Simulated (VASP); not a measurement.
# KTaSe3 (P1) in VASP: relaxation of cell and atoms with PBE

Aim: the relaxation of cell and atoms of KTaSe3 with PBE.

All numbers are computed with VASP 6.6.1; they aren't measurements. Logs are shortened: lines on timing, memory, paths and dates and some standing lists are left out, and cuts for length are marked.

## 1. The cell of the first run

The typed cell holds 10 atoms: a = 5.151 Å, b = 5.139 Å, c = 10.067 Å, α = 89.87°, β = 91.08°, γ = 88.42°.

## 2. Relaxation of cell and atoms, PBE

Input file INCAR:

```
SYSTEM = KTaSe3
PREC     = Accurate       ! precision mode
ENCUT    = 600            ! plane-wave cutoff, eV
EDIFF    = 1E-6           ! SCF threshold, eV
ISMEAR   = 0              ! smearing method
SIGMA    = 0.2            ! smearing width, eV
LREAL    = .False.        ! projectors in reciprocal space
LASPH    = .True.         ! aspherical terms in the spheres
NELM     = 60             ! most SCF steps
ALGO     = Normal         ! electronic algorithm
ISIF     = 3              ! what is computed and relaxed
LWAVE    = .False.        ! write WAVECAR
LCHARG   = .False.        ! write CHGCAR
GGA      = PE             ! functional
IBRION   = 2              ! ionic algorithm
NSW      = 80             ! ionic steps
EDIFFG   = -0.025         ! ionic threshold
```

Input file KPOINTS:

```
regular mesh
0
Gamma
  4 4 2
  0 0 0
```

Input file POSCAR:

```
KTaSe3
1.0
   -0.0479736831      5.1500859106      0.0708764744
    0.0059121369      0.0708764744      5.1381688296
   10.0662633363     -0.0959473661      0.0118242738
K Ta Se
2 2 6
Direct
    0.0046938200      0.0102274775      0.0036314844
   -0.0016444184     -0.0111721512      0.4955680122
    0.5070905909      0.4903279458      0.2473141418
    0.4995772655      0.5027125436      0.7498184098
    0.4867948586      0.4924249651      0.5034390319
    0.5019070012      0.5047723498      0.9865767896
    0.0079977396      0.4984979692      0.2497281787
   -0.0149265686      0.5112718172      0.7570789162
    0.4919400567     -0.0033539289      0.2618179266
    0.5165696546      0.0042910119      0.7450271088
```

Potentials or basis: VASP PAW PBE potentials, release 64 (K_sv, Ta_pv, Se).

Started as:

```
cat potpaw_PBE.64/K_sv/POTCAR potpaw_PBE.64/Ta_pv/POTCAR potpaw_PBE.64/Se/POTCAR > POTCAR
mpirun -np 1 vasp_std > vasp.out
```

OUTCAR:

```text
SYSTEM = KTaSe3
   PREC = Accurate
   ENCUT = 600
   EDIFF = 1E-6
   ISMEAR = 0
   LREAL = .False.
   LASPH = .True.
   NELM = 60
   ISIF = 3
   GGA = PE
   IBRION = 2
   NSW = 80
   EDIFFG = -0.025

 ion  position               nearest neighbor table
   1  0.005  0.010  0.004-
   2  0.998  0.989  0.496-
   3  0.507  0.490  0.247-   9 2.54   7 2.57   7 2.58   5 2.58   9 2.61   6 2.63
   4  0.500  0.503  0.750-   6 2.38   5 2.48   8 2.50  10 2.56  10 2.58   8 2.65
   5  0.487  0.492  0.503-   4 2.48   3 2.58
   6  0.502  0.505  0.987-   4 2.38   3 2.63
   7  0.008  0.498  0.250-   3 2.57   3 2.58
   8  0.985  0.511  0.757-   4 2.50   4 2.65
   9  0.492  0.997  0.262-   3 2.54   3 2.61
  10  0.517  0.004  0.745-   4 2.56   4 2.58

  LATTYP: Found a triclinic cell.
 ALAT       =     7.1748675243
 B/A-ratio  =     0.7162029165
 C/A-ratio  =     1.4030541332
 COS(alpha) =     0.0021934840
 COS(beta)  =     0.0150868247
 COS(gamma) =     0.6964327193

  Lattice vectors:

 A1 = (  -0.0538858200,   5.0792094362,  -5.0672923552)
 A2 = (  -0.0059121369,  -0.0708764744,  -5.1381688296)
 A3 = ( -10.0662633363,   0.0959473661,  -0.0118242738)

Analysis of symmetry for initial positions (statically):
=====================================================================
 Subroutine PRICEL returns:
 Original cell was already a primitive cell.

 Routine SETGRP: Setting up the symmetry group for a
 triclinic supercell.

 Subroutine GETGRP returns: Found  1 space group operations
 (whereof  1 operations were pure point group operations)
 out of a pool of  2 trial point group operations.

The static configuration has the point symmetry C_1 .

Analysis of symmetry for dynamics (positions and initial velocities):
=====================================================================
 Subroutine PRICEL returns:
 Original cell was already a primitive cell.

 Routine SETGRP: Setting up the symmetry group for a
 triclinic supercell.

 Subroutine GETGRP returns: Found  1 space group operations
 (whereof  1 operations were pure point group operations)
 out of a pool of  2 trial point group operations.

The dynamic configuration has the point symmetry C_1 .

 Subroutine INISYM returns: Found  1 space group operations
 (whereof  1 operations are pure point group operations),
 and found     1 'primitive' translations

----------------------------------------------------------------------------------------

                                     Primitive cell

  volume of cell :     266.2989

  direct lattice vectors                    reciprocal lattice vectors
    -0.047973683  5.150085911  0.070876474     0.001854427  0.194225693 -0.002681305
     0.005912137  0.070876474  5.138168830    -0.000254212 -0.002681305  0.194659144
    10.066263336 -0.095947366  0.011824274     0.099350716  0.000927213 -0.000127106

  length of vectors
     5.150797010  5.138661046 10.066727535     0.194253052  0.194677775  0.099355124

  position of ions in fractional coordinates (direct lattice)
     0.004693820  0.010227478  0.003631484
     0.998355582  0.988827849  0.495568012
     0.507090591  0.490327946  0.247314142
     0.499577266  0.502712544  0.749818410
     0.486794859  0.492424965  0.503439032
     0.501907001  0.504772350  0.986576790
     0.007997740  0.498497969  0.249728179
     0.985073431  0.511271817  0.757078916
     0.491940057  0.996646071  0.261817927
     0.516569655  0.004291012  0.745027109

  ion indices of the primitive-cell ions
   primitive index   ion index
                 1           1
                 2           2
                 3           3
                 4           4
                 5           5
                 6           6
                 7           7
                 8           8
                 9           9
                10          10

----------------------------------------------------------------------------------------

 KPOINTS: regular mesh

Automatic generation of k-mesh.
 Grid dimensions read from file:
 generate k-points for:    4    4    2

 Generating k-lattice:

  Cartesian coordinates                     Fractional coordinates (reciprocal lattice)
     0.000463607  0.048556423 -0.000670326     0.250000000  0.000000000  0.000000000
    -0.000063553 -0.000670326  0.048664786     0.000000000  0.250000000  0.000000000
     0.049675358  0.000463607 -0.000063553     0.000000000 -0.000000000  0.500000000

  Length of vectors
     0.048563263  0.048669444  0.049677562

  Shift w.r.t. Gamma in fractional coordinates (k-lattice)
     0.000000000  0.000000000  0.000000000

 Subroutine IBZKPT returns following result:
 ===========================================

 Found     20 irreducible k-points:

 Following reciprocal coordinates:
            Coordinates               Weight
  0.000000  0.000000  0.000000      1.000000
  0.250000  0.000000 -0.000000      2.000000
  0.500000  0.000000 -0.000000      1.000000
  0.000000  0.250000  0.000000      2.000000
  0.250000  0.250000 -0.000000      2.000000
  0.500000  0.250000 -0.000000      2.000000
[... 12 lines left out ...]
  0.250000  0.500000  0.500000      2.000000
  0.500000  0.500000  0.500000      1.000000
   k-points           NKPTS =     20   k-points in BZ     NKDIM =     20   number of bands    NBANDS=     45
   number of dos      NEDOS =    301   number of ions     NIONS =     10
   total plane-waves  NPLWV = 141120
   dimension x,y,z NGX =    42 NGY =   42 NGZ =   80
   dimension x,y,z NGXF=    84 NGYF=   84 NGZF=  160
   ions per type =               2   2   6
   NGX,Y,Z   is equivalent  to a cutoff of  13.56, 13.59, 13.21 a.u.
   NGXF,Y,Z  is equivalent  to a cutoff of  27.11, 27.18, 26.42 a.u.
 SYSTEM =  KTaSe3
   PREC   = accura    normal or accurate (medium, high low for compatibility)
   ISTART =      0    job   : 0-new  1-cont  2-samecut
   ICHARG =      2    charge: 1-file 2-atom 10-const
   ISPIN  =      1    spin polarized calculation?
   LNONCOLLINEAR =      F non collinear calculations
   LSORBIT =      F    spin-orbit coupling
   LASPH  =      T    aspherical Exc in radial PAW
   ENCUT  =  600.0 eV  44.10 Ry    6.64 a.u.  10.29 10.26 20.11*2*pi/ulx,y,z
   NELM   =     60;   NELMIN=  2; NELMDL= -5     # of ELM steps
   EDIFF  = 0.1E-05   stopping-criterion for ELM
   LREAL  =      F    real-space projection
   EDIFFG = -.3E-01   stopping-criterion for IOM
   NSW    =     80    number of steps for IOM
   IBRION =      2    ionic relax: 0-MD 1-quasi-New 2-CG
   NFREE  =      1    steps in history (QN), initial steepest desc. (CG)
   ISIF   =      3    stress and relaxation
   ISYM   =      2    0-nonsym 1-usesym 2-fastsym
   POTIM  = 0.5000    time-step for ionic-motion
   TEBEG  =    0.0;   TEEND  =   0.0 temperature during run
   PSTRESS=    0.0 pullay stress
   NELECT =      76.0000    total number of electrons
   NUPDOWN=      -1.0000    fix difference up-down
   EMIN   =  10.00;   EMAX   =-10.00  energy-range for DOS
   EFERMI =   0.00;   METHOD = LEGACY
   ISMEAR =     0;   SIGMA  =   0.20  broadening in eV -4-tet -1-fermi 0-gaus
   EFERMI_NEDOS =   21; number of points for ismear=-14 and -15
   IALGO  =     38    algorithm
   IMIX   =      4    mixing-type and parameters
     AMIX     =   0.40;   BMIX     =  1.00
     AMIX_MAG =   1.60;   BMIX_MAG =  1.00
  volume/ion in A,a.u.               =      26.63       179.71
  Fermi-wavevector in a.u.,A,eV,Ry     =   1.077845  2.036831 15.806560  1.161749
  Thomas-Fermi vector in A             =   2.213768
   LORBIT       =      0    0 simple, 1 ext, 2 COOP (PROOUT), +10 PAW based schemes
   GGA     = PE    functional components
   LHFCALC =     F    Hartree Fock is set to
   AEXX    =    0.0000 exact exchange contribution
   IVDW    =     0    specifies the selected vdW correction
   LEPSILON=     F    determine dielectric tensor
   LRPA    =     F    only Hartree local field effects (RPA)
 conjugate gradient relaxation of ions
 non-spin polarized calculation
 Gauss-broadening in eV      SIGMA  =   0.20
  energy-cutoff  :      600.00
  volume of cell :      266.30
 maximum number of plane-waves:      8919
 NGX is ok and might be reduce to    42
   NGX = 21   NGY = 21   NGZ = 41

--------------------------------------- Ionic step        1  -------------------------------------------

 number of electron      76.0000000 magnetization

 Free energy of the ion-electron system (eV)
  ---------------------------------------------------
  ext. energy  EPLUGINS =         0.00000000
  ---------------------------------------------------
  free energy    TOTEN  =       -54.18752379 eV

  energy without entropy =      -54.16699480  energy(sigma->0) =      -54.17725929

------------------------ aborting loop because EDIFF is reached ----------------------------------------

  FORCE on cell =-STRESS in cart. coord.  units (eV):
  Direction    XX          YY          ZZ          XY          YZ          ZX
  --------------------------------------------------------------------------------------
  -------------------------------------------------------------------------------------
  Total        4.4543643     -0.8072023     -0.5831724      0.7891839     -1.1656158      0.0235507
  in kB       26.7995146     -4.8565024     -3.5086349      4.7480949     -7.0128833      0.1416916
  external PRESSURE =       6.1447924 kB  Pullay stress =       0.0000000 kB
[... 113 lines left out ...]
  FREE ENERGIE OF THE ION-ELECTRON SYSTEM (eV)
  ---------------------------------------------------
  free  energy   TOTEN  =       -54.4681496174 eV

  energy  without entropy=      -54.4505613573  energy(sigma->0) =      -54.45935549

[... ionic steps 4 to 15 ...]

--------------------------------------- Ionic step       16  -------------------------------------------

 number of electron      76.0000006 magnetization

------------------------ aborting loop because EDIFF is reached ----------------------------------------

  FORCE on cell =-STRESS in cart. coord.  units (eV):
  Direction    XX          YY          ZZ          XY          YZ          ZX
  --------------------------------------------------------------------------------------
  -------------------------------------------------------------------------------------
  Total        0.0166662     -0.0013997      0.0499781      0.0191805     -0.0291966     -0.0032954
  in kB        0.1002447     -0.0084192      0.3006116      0.1153682     -0.1756135     -0.0198214
  external PRESSURE =       0.1308123 kB  Pullay stress =       0.0000000 kB
[... 73 lines left out ...]
  energy  without entropy=      -54.5262624585  energy(sigma->0) =      -54.53056398

--------------------------------------- Ionic step       18  -------------------------------------------

 number of electron      76.0000009 magnetization

 Free energy of the ion-electron system (eV)
  ---------------------------------------------------
  ext. energy  EPLUGINS =         0.00000000
  ---------------------------------------------------
  free energy    TOTEN  =       -54.53506489 eV

  energy without entropy =      -54.52647997  energy(sigma->0) =      -54.53077243

 E-fermi :   2.3912     XC(G=0):  -9.0901

 val. band max:        2.0690342323   @ k =   0.2500   0.5000   0.5000
 cond. band min:       2.6730721859   @ k =   0.0000   0.5000   0.0000
 fundamental gap:      0.6040379536
 Fermi energy:         2.3912255201

 k-point     1 :       0.0000    0.0000    0.0000
  band No.  band energies     occupation
      1     -33.1480      2.00000
      2     -33.1471      2.00000
      3     -33.1469      2.00000
      4     -33.1456      2.00000
      5     -33.1444      2.00000
      6     -33.1443      2.00000
[... 986 lines left out ...]
  FREE ENERGIE OF THE ION-ELECTRON SYSTEM (eV)
  ---------------------------------------------------
  free  energy   TOTEN  =       -54.5350648933 eV

  energy  without entropy=      -54.5264799663  energy(sigma->0) =      -54.53077243

 reached required accuracy - stopping structural energy minimisation
```

Run time: 1.5 h. Hardware: 1 thread of Intel Xeon 8259CL, shared host; peak memory 0.58 GiB.

Results:

```yaml
Free_energy: -54.5351 eV
Relaxed_volume: 26.64 Å³/atom
Relaxed_cell: a = 5.106 Å, b = 5.107 Å, c = 10.217 Å, α = 89.99°, β = 90.03°, γ = 89.95°
Space_group_after_relaxing_to_0.1_Å: Pm-3m (No. 221)
Energy_gained_by_relaxing: 34.8 meV/atom
Ionic_steps: 18
Pressure_after_relaxing: 0.0 GPa
Largest_force_after_relaxing: 0.025 eV/Å
Band_gap_on_the_k_mesh: zero (bands 38 and 39 overlap by 0.76 eV)
```

Forces in eV/Å, atoms in the order of the input:
```
K   -0.006 -0.006 -0.011
K    0.003  0.004  0.012
Ta  -0.001 -0.005  0.008
Ta  -0.023  0.002 -0.007
Se   0.021  0.001  0.005
Se   0.024 -0.004 -0.005
Se  -0.008  0.007  0.004
Se  -0.001  0.001 -0.002
Se  -0.002 -0.004  0.001
Se  -0.006  0.004 -0.005
```

Step by step:
| step | energy change (eV) | largest force (eV/Å) | pressure (GPa) | volume (Å³) |
| --- | --- | --- | --- | --- |
| 1 | 0.0000 | 2.5830 | 0.61 | 266.30 |
| 2 | -0.2798 | 0.3877 | -0.88 | 270.19 |
| 3 | -0.2806 | 0.3541 | -0.93 | 270.44 |
| 4 | -0.3074 | 0.2367 | 0.50 | 264.68 |
| 5 | -0.3079 | 0.2057 | 0.33 | 265.35 |
| 6 | -0.3209 | 0.1632 | 0.15 | 266.02 |
| 7 | -0.3267 | 0.2171 | -0.06 | 266.90 |
| 8 | -0.3344 | 0.1378 | -0.07 | 266.79 |
| 9 | -0.3396 | 0.1737 | -0.04 | 266.61 |
| 10 | -0.3452 | 0.0717 | 0.09 | 266.08 |
| 11 | -0.3454 | 0.0789 | 0.11 | 265.98 |
| 12 | -0.3462 | 0.0326 | -0.17 | 267.12 |
| 13 | -0.3464 | 0.0335 | -0.09 | 266.79 |
| 14 | -0.3468 | 0.0299 | 0.06 | 266.19 |
| 15 | -0.3468 | 0.0309 | 0.02 | 266.33 |
| 16 | -0.3471 | 0.0266 | 0.01 | 266.37 |
| 17 | -0.3473 | 0.0375 | -0.01 | 266.46 |
| 18 | -0.3475 | 0.0250 | 0.00 | 266.43 |

Final structure:
```
K Ta Se
1.0
    -0.00173    5.10619    0.00218
     0.00042    0.00219    5.10691
    10.21722   -0.00204    0.00055
K Ta Se
2 2 6
Cartesian
  0.0058 0.0080 0.0160
  5.1050 5.1013 5.0923
  2.5532 2.5604 2.5317
  7.6638 2.5451 2.5786
  5.1060 2.5518 2.5509
  10.2146 2.5545 2.5592
  2.5559 0.0045 2.5401
  7.6602 5.1006 2.5690
  2.5521 2.5599 5.0937
  7.6630 2.5455 0.0166
```

Caveat: spin-orbit coupling is left out, which moves the levels of the heavy elements.

The gap in the log of VASP goes by the Fermi energy; the results here count the filled bands.